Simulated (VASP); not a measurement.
PtC: single point with PBE

Crystal: PtC.

```
Pt C
1.0
     3.22226    0.00000    0.00000
    -1.61113    2.79056    0.00000
     0.00000    0.00000    5.84441
Pt C
2 2
Direct
  0.33333 0.66667 0.01009
  0.66667 0.33333 0.51009
  0.33333 0.66667 0.37201
  0.66667 0.33333 0.87201
```

```json
{"Program": "VASP 6.6.1", "Task": "single point", "Functional": "PBE", "Potentials or basis": "VASP PAW PBE potentials, release 64 (Pt, C)", "Cutoff": "600 eV", "k mesh": "6 × 6 × 4", "Occupations": "gaussian, width 0.1 eV", "Spin": "no spin polarisation", "Dipole correction": "no", "Further INCAR settings": "ALGO = Normal; EDIFF = 1e-06; NBANDS = 22"}
```

* Pressure: 0.3 GPa
* Largest force: 0.027 eV/Å
* Band gap on the k mesh: zero (bands 14 and 15 overlap by 3.71 eV)

Forces in eV/Å, atoms in the order of the input:
```
Pt   0.000  0.000  0.027
Pt   0.000  0.000  0.027
C    0.000  0.000 -0.027
C    0.000  0.000 -0.027
```

Levels at points of the mesh, in eV from the Fermi level:
```csv
k point,band 12,band 13,band 14,band 15,band 16,band 17
"(0.00, 0.00, 0.00)",-3.29,-2.63,2.65,2.66,2.66,4.35
"(0.50, 0.00, 0.00)",-2.58,-2.35,-1.72,-1.06,-0.01,1.81
"(0.00, 0.00, 0.50)",-3.64,0.62,0.62,3.58,3.58,3.58
"(0.50, 0.00, 0.50)",-3.00,-2.21,-2.21,0.55,0.55,1.55
```

Run time: 28 s on 1 thread of Intel(R) Xeon(R) Processor (Emerald Rapids), on a shared host, peak memory 0.19 GiB.

Caveat: the k points lie up to 0.38 Å⁻¹ apart, too coarse for converged energies and pressures of a metal; spin-orbit coupling is left out, which moves the levels of the heavy elements.
